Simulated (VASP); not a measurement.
# Tl2Zn (P6_3/mmc) in VASP: single point with PBE

Aim: the single point of Tl2Zn with PBE.

Program: VASP 6.6.1. These are calculated values, not measurements. Logs are shortened: lines on timing, memory, paths and dates and some standing lists are left out, and cuts for length are marked.

## 1. The cell of the first run

The structure is hexagonal, space group P6_3/mmc (No. 194). Conventional cell: a = 5.163 Å, b = 5.163 Å, c = 6.931 Å, α = 90.00°, β = 90.00°, γ = 120.00°. Within 3.9 Å of Zn (site symmetry -6m2) lie 11 Tl at 2.98 to 3.47 Å. Tl (site symmetry -6m2) has 5 Zn at 2.98 to 3.47 Å and 6 Tl at 3.45 Å within 3.9 Å. Tl (site symmetry -3m) has 6 Zn at 3.45 Å and 8 Tl at 3.45 to 3.47 Å within 4.5 Å.

The cell was generated, and may not be a known phase.

## 2. Single point, PBE

INCAR

```
PREC = Accurate
ENCUT = 500
EDIFF = 1E-6
ISMEAR = 0
SIGMA = 0.2
LREAL = False
LASPH = True
NELM = 120
ALGO = Normal
ISIF = 2
LWAVE = False
LCHARG = False
GGA = PE
NBANDS = 47
GGA_COMPAT = False
```

KPOINTS

```
regular mesh
0
Gamma
  4 4 3
```

POSCAR

```
Tl2Zn
1.0
    5.1632691517     -0.0000000029      0.0000000000
   -2.5816345734      4.4715222533      0.0000000000
    0.0000000000      0.0000000000      6.9313426101
Zn Tl
2 4
Direct
    0.3333333333      0.6666666667      0.2500000000
    0.6666666667      0.3333333333      0.7500000000
    0.3333333333      0.6666666667      0.7500000000
    0.6666666667      0.3333333333      0.2500000000
    0.0000000000      0.0000000000      0.0000000000
    0.0000000000      0.0000000000      0.5000000000
```

Potentials or basis: VASP PAW PBE potentials, release 64 (Zn, Tl_d).

Run with:

```
cat potpaw_PBE.64/Zn/POTCAR potpaw_PBE.64/Tl_d/POTCAR > POTCAR
mpirun -np 1 vasp_std > vasp.out
```

OUTCAR:

```text
PREC = Accurate
   ENCUT = 500
   EDIFF = 1E-6
   ISMEAR = 0
   LREAL = False
   LASPH = True
   NELM = 120
   ISIF = 2
   GGA = PE

 ion  position               nearest neighbor table
   1  0.333  0.667  0.250-   4 2.98   4 2.98   4 2.98   6 3.45   5 3.45   6 3.45   5 3.45   6 3.45
                             5 3.45   3 3.47   3 3.47
   2  0.667  0.333  0.750-   3 2.98   3 2.98   3 2.98   6 3.45   5 3.45   5 3.45   6 3.45   5 3.45
                             6 3.45   4 3.47   4 3.47
   3  0.333  0.667  0.750-   2 2.98   2 2.98   2 2.98   6 3.45   5 3.45   6 3.45   5 3.45   6 3.45
                             5 3.45   1 3.47   1 3.47
   4  0.667  0.333  0.250-   1 2.98   1 2.98   1 2.98   6 3.45   5 3.45   5 3.45   6 3.45   5 3.45
                             6 3.45   2 3.47   2 3.47
   5  0.000  0.000  0.000-   1 3.45   2 3.45   3 3.45   4 3.45   1 3.45   3 3.45   2 3.45   4 3.45
                             2 3.45   4 3.45   1 3.45   3 3.45   6 3.47   6 3.47
   6  0.000  0.000  0.500-   1 3.45   2 3.45   3 3.45   4 3.45   1 3.45   3 3.45   2 3.45   4 3.45
                             2 3.45   4 3.45   1 3.45   3 3.45   5 3.47   5 3.47

  LATTYP: Found a hexagonal cell.
 ALAT       =     5.1632691517
 C/A-ratio  =     1.3424329444

  Lattice vectors:

 A1 = (   5.1632691517,  -0.0000000029,   0.0000000000)
 A2 = (  -2.5816345734,   4.4715222533,   0.0000000000)
 A3 = (   0.0000000000,   0.0000000000,   6.9313426101)

Analysis of symmetry for initial positions (statically):
=====================================================================
 Subroutine PRICEL returns:
 Original cell was already a primitive cell.

 Routine SETGRP: Setting up the symmetry group for a
 hexagonal supercell.

 Subroutine GETGRP returns: Found 24 space group operations
 (whereof 12 operations were pure point group operations)
 out of a pool of 24 trial point group operations.

The static configuration has the point symmetry D_3d.
 The point group associated with its full space group is D_6h.

Analysis of symmetry for dynamics (positions and initial velocities):
=====================================================================
 Subroutine PRICEL returns:
 Original cell was already a primitive cell.

 Routine SETGRP: Setting up the symmetry group for a
 hexagonal supercell.

 Subroutine GETGRP returns: Found 24 space group operations
 (whereof 12 operations were pure point group operations)
 out of a pool of 24 trial point group operations.

The dynamic configuration has the point symmetry D_3d.
 The point group associated with its full space group is D_6h.

 Subroutine INISYM returns: Found 24 space group operations
 (whereof 12 operations are pure point group operations),
 and found     1 'primitive' translations

----------------------------------------------------------------------------------------

                                     Primitive cell

  volume of cell :     160.0286

  direct lattice vectors                    reciprocal lattice vectors
     5.163269152 -0.000000003  0.000000000     0.193675745  0.111818743  0.000000000
    -2.581634573  4.471522253  0.000000000     0.000000000  0.223637487  0.000000000
     0.000000000  0.000000000  6.931342610     0.000000000  0.000000000  0.144272193

  length of vectors
     5.163269152  5.163269152  6.931342610     0.223637487  0.223637487  0.144272193

  position of ions in fractional coordinates (direct lattice)
     0.333333333  0.666666667  0.250000000
     0.666666667  0.333333333  0.750000000
     0.333333333  0.666666667  0.750000000
     0.666666667  0.333333333  0.250000000
     0.000000000  0.000000000  0.000000000
     0.000000000  0.000000000  0.500000000

  ion indices of the primitive-cell ions
   primitive index   ion index
                 1           1
                 2           2
                 3           3
                 4           4
                 5           5
                 6           6

----------------------------------------------------------------------------------------

 KPOINTS: regular mesh

Automatic generation of k-mesh.
 Grid dimensions read from file:
 generate k-points for:    4    4    3

 Generating k-lattice:

  Cartesian coordinates                     Fractional coordinates (reciprocal lattice)
     0.048418936  0.027954686  0.000000000     0.250000000  0.000000000  0.000000000
     0.000000000  0.055909372  0.000000000    -0.000000000  0.250000000  0.000000000
     0.000000000  0.000000000  0.048090731     0.000000000  0.000000000  0.333333333

  Length of vectors
     0.055909372  0.055909372  0.048090731

  Shift w.r.t. Gamma in fractional coordinates (k-lattice)
     0.000000000  0.000000000  0.000000000

 Subroutine IBZKPT returns following result:
 ===========================================

 Found      8 irreducible k-points:

 Following reciprocal coordinates:
            Coordinates               Weight
  0.000000  0.000000  0.000000      1.000000
  0.250000 -0.000000  0.000000      6.000000
  0.500000 -0.000000  0.000000      3.000000
  0.250000  0.250000  0.000000      6.000000
  0.000000  0.000000  0.333333      2.000000
  0.250000 -0.000000  0.333333     12.000000
  0.500000 -0.000000  0.333333      6.000000
  0.250000  0.250000  0.333333     12.000000
   k-points           NKPTS =      8   k-points in BZ     NKDIM =      8   number of bands    NBANDS=     47
   number of dos      NEDOS =    301   number of ions     NIONS =      6
   total plane-waves  NPLWV =  86400
   dimension x,y,z NGX =    40 NGY =   40 NGZ =   54
   dimension x,y,z NGXF=    80 NGYF=   80 NGZF=  108
   ions per type =               2   4
   NGX,Y,Z   is equivalent  to a cutoff of  12.88, 12.88, 12.95 a.u.
   NGXF,Y,Z  is equivalent  to a cutoff of  25.76, 25.76, 25.90 a.u.
 SYSTEM =  unknown system
   PREC   = accura    normal or accurate (medium, high low for compatibility)
   ISTART =      0    job   : 0-new  1-cont  2-samecut
   ICHARG =      2    charge: 1-file 2-atom 10-const
   ISPIN  =      1    spin polarized calculation?
   LNONCOLLINEAR =      F non collinear calculations
   LSORBIT =      F    spin-orbit coupling
   LASPH  =      T    aspherical Exc in radial PAW
   ENCUT  =  500.0 eV  36.75 Ry    6.06 a.u.   9.41  9.41 12.64*2*pi/ulx,y,z
   NELM   =    120;   NELMIN=  2; NELMDL= -5     # of ELM steps
   EDIFF  = 0.1E-05   stopping-criterion for ELM
   LREAL  =      F    real-space projection
   EDIFFG = 0.1E-04   stopping-criterion for IOM
   NSW    =      0    number of steps for IOM
   IBRION =     -1    ionic relax: 0-MD 1-quasi-New 2-CG
   NFREE  =      0    steps in history (QN), initial steepest desc. (CG)
   ISIF   =      2    stress and relaxation
   ISYM   =      2    0-nonsym 1-usesym 2-fastsym
   POTIM  = 0.5000    time-step for ionic-motion
   TEBEG  =    0.0;   TEEND  =   0.0 temperature during run
   PSTRESS=    0.0 pullay stress
   NELECT =      76.0000    total number of electrons
   NUPDOWN=      -1.0000    fix difference up-down
   EMIN   =  10.00;   EMAX   =-10.00  energy-range for DOS
   EFERMI =   0.00;   METHOD = LEGACY
   ISMEAR =     0;   SIGMA  =   0.20  broadening in eV -4-tet -1-fermi 0-gaus
   EFERMI_NEDOS =   21; number of points for ismear=-14 and -15
   IALGO  =     38    algorithm
   IMIX   =      4    mixing-type and parameters
     AMIX     =   0.40;   BMIX     =  1.00
     AMIX_MAG =   1.60;   BMIX_MAG =  1.00
  volume/ion in A,a.u.               =      26.67       179.99
  Fermi-wavevector in a.u.,A,eV,Ry     =   1.277263  2.413676 22.196540  1.631400
  Thomas-Fermi vector in A             =   2.409872
   LORBIT       =      0    0 simple, 1 ext, 2 COOP (PROOUT), +10 PAW based schemes
   GGA     = PE    functional components
   LHFCALC =     F    Hartree Fock is set to
   AEXX    =    0.0000 exact exchange contribution
   IVDW    =     0    specifies the selected vdW correction
   LEPSILON=     F    determine dielectric tensor
   LRPA    =     F    only Hartree local field effects (RPA)
 non-spin polarized calculation
 Gauss-broadening in eV      SIGMA  =   0.20
  energy-cutoff  :      500.00
  volume of cell :      160.03
 maximum number of plane-waves:      4087
 NGX is ok and might be reduce to    40

 number of electron      75.9999979 magnetization

 Free energy of the ion-electron system (eV)
  ---------------------------------------------------
  ext. energy  EPLUGINS =         0.00000000
  ---------------------------------------------------
  free energy    TOTEN  =       -10.34896325 eV

  energy without entropy =      -10.28465261  energy(sigma->0) =      -10.31680793

 E-fermi :   5.0597     XC(G=0): -10.0082

 val. band max:        4.9365009346   @ k =   0.5000  -0.0000   0.3333
 cond. band min:       5.0758446405   @ k =   0.2500  -0.0000   0.3333
 fundamental gap:      0.1393437059
 Fermi energy:         5.0597487968

 k-point     1 :       0.0000    0.0000    0.0000
  band No.  band energies     occupation
      1      -6.8670      2.00000
      2      -6.8670      2.00000
      3      -6.8396      2.00000
      4      -6.7925      2.00000
      5      -6.7925      2.00000
      6      -6.5732      2.00000
[... 39 lines left out ...]
     46       8.0200      0.00000
     47       8.0200      0.00000

 k-point     2 :       0.2500   -0.0000    0.0000
  band No.  band energies     occupation
      1      -6.8453      2.00000
      2      -6.8284      2.00000
      3      -6.8179      2.00000
      4      -6.7482      2.00000
      5      -6.7001      2.00000
      6      -6.6661      2.00000
[... 39 lines left out ...]
     46       9.4905      0.00000
     47       9.5585      0.00000

 k-point     3 :       0.5000   -0.0000    0.0000
  band No.  band energies     occupation
      1      -6.8379      2.00000
      2      -6.8009      2.00000
      3      -6.7460      2.00000
      4      -6.6965      2.00000
      5      -6.6936      2.00000
      6      -6.6344      2.00000
[... 239 lines left out ...]
     46      10.6911      0.00000
     47      10.9585      0.00000

 k-point     8 :       0.2500    0.2500    0.3333
  band No.  band energies     occupation
      1      -6.7734      2.00000
      2      -6.7506      2.00000
      3      -6.7171      2.00000
      4      -6.7077      2.00000
      5      -6.6367      2.00000
      6      -6.6281      2.00000
[... 39 lines left out ...]
     46       9.8022      0.00000
     47      11.0692      0.00000

------------------------ aborting loop because EDIFF is reached ----------------------------------------

  FORCE on cell =-STRESS in cart. coord.  units (eV):
  Direction    XX          YY          ZZ          XY          YZ          ZX
  --------------------------------------------------------------------------------------
  -------------------------------------------------------------------------------------
  Total       -0.1312508     -0.1312508      0.3929408      0.0000000      0.0000000     -0.0000000
  in kB       -1.3140593     -1.3140593      3.9340532      0.0000000      0.0000000     -0.0000000
  external PRESSURE =       0.4353115 kB  Pullay stress =       0.0000000 kB

 VOLUME and BASIS-vectors are now :
 -----------------------------------------------------------------------------
  energy-cutoff  :      500.00
  volume of cell :      160.03
      direct lattice vectors                 reciprocal lattice vectors
     5.163269152 -0.000000003  0.000000000     0.193675745  0.111818743  0.000000000
    -2.581634573  4.471522253  0.000000000     0.000000000  0.223637487  0.000000000
     0.000000000  0.000000000  6.931342610     0.000000000  0.000000000  0.144272193

 POSITION                                       TOTAL-FORCE (eV/Angst)
 -----------------------------------------------------------------------------------
      0.00000      2.98101      1.73284        -0.000000     -0.000000     -0.000000
      2.58163      1.49051      5.19851         0.000000      0.000000      0.000000
      0.00000      2.98101      5.19851         0.000000     -0.000000     -0.000000
      2.58163      1.49051      1.73284        -0.000000      0.000000      0.000000
      0.00000      0.00000      0.00000         0.000000     -0.000000     -0.000000
      0.00000      0.00000      3.46567         0.000000     -0.000000     -0.000000
 -----------------------------------------------------------------------------------
    total drift:                               -0.000000     -0.000000      0.000000

  FREE ENERGIE OF THE ION-ELECTRON SYSTEM (eV)
  ---------------------------------------------------
  free  energy   TOTEN  =       -10.3489632461 eV

  energy  without entropy=      -10.2846526065  energy(sigma->0) =      -10.31680793
```

Run time: 47 s. Hardware: 1 thread of Intel Xeon (Emerald Rapids), shared host; peak memory 0.3 GiB.

Results:

```
Free energy            : -10.3490 eV
Pressure               : 0.0 GPa
Band gap on the k mesh : zero (bands 38 and 39 overlap by 0.85 eV)
```

Levels at points of the mesh, in eV from the Fermi level:
```tsv
k point	band 36	band 37	band 38	band 39	band 40	band 41
(0.00, 0.00, 0.00)	0.09	0.09	0.34	0.34	0.79	1.16
(0.50, 0.00, 0.00)	-2.66	-2.29	-2.04	0.04	0.85	1.16
```

Caveat: spin-orbit coupling is left out, which moves the levels of the heavy elements.

The gap in the log of VASP goes by the Fermi energy; the results here count the filled bands.